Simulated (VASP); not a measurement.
In: electric field gradients with PBE

Crystal: In.

```
In
1.0
     3.11741    0.00000    0.00000
     0.00000    3.11741    0.00000
     0.00000    0.00000    3.11741
In
1
Direct
  0.00000 0.00000 0.00000
```

This cell differs from its parent crystal: volume scaled by 1.03.

```yaml
Program: VASP 6.6.1
Task: electric field gradients
Functional: PBE
Potentials_or_basis: VASP PAW PBE potentials, release 64 (In_d)
Cutoff: 520 eV
k_mesh: 12 × 12 × 12
Occupations: fermi-dirac, width 0.03 eV
Spin: no spin polarisation
Dipole_correction: no
Further_INCAR_settings: ALGO = Normal; EDIFF = 1e-08; NBANDS = 12
```

The pressure is -0.8 GPa.

Levels at points of the mesh, in eV from the Fermi level:
```tsv
k point	band 2	band 3	band 4	band 5	band 6	band 7	band 8	band 9	band 10	band 11
(0.00, 0.00, 0.00)	-14.82	-14.22	-14.22	-14.22	-8.62	7.02	7.02	7.02	10.14	10.14
(0.50, 0.00, 0.00)	-14.39	-14.38	-14.38	-14.20	-5.28	-3.08	9.84	9.84	12.46	12.53
(0.50, 0.50, 0.00)	-14.58	-14.36	-14.36	-14.04	-1.80	-0.48	-0.48	3.91	13.02	14.96
(0.50, 0.50, 0.50)	-14.59	-14.59	-14.03	-14.03	2.05	2.05	2.05	2.24	7.04	7.04
```

Run time: 11 s on 1 thread of Intel(R) Xeon(R) 6975P-C (Granite Rapids) (shared host), peak memory 0.15 GiB.

Caveat: without QUAD_EFG the Cq values of the log hold for a quadrupole moment of 1 mb, not for the nuclei; spin-orbit coupling is left out, which moves the levels of the heavy elements.
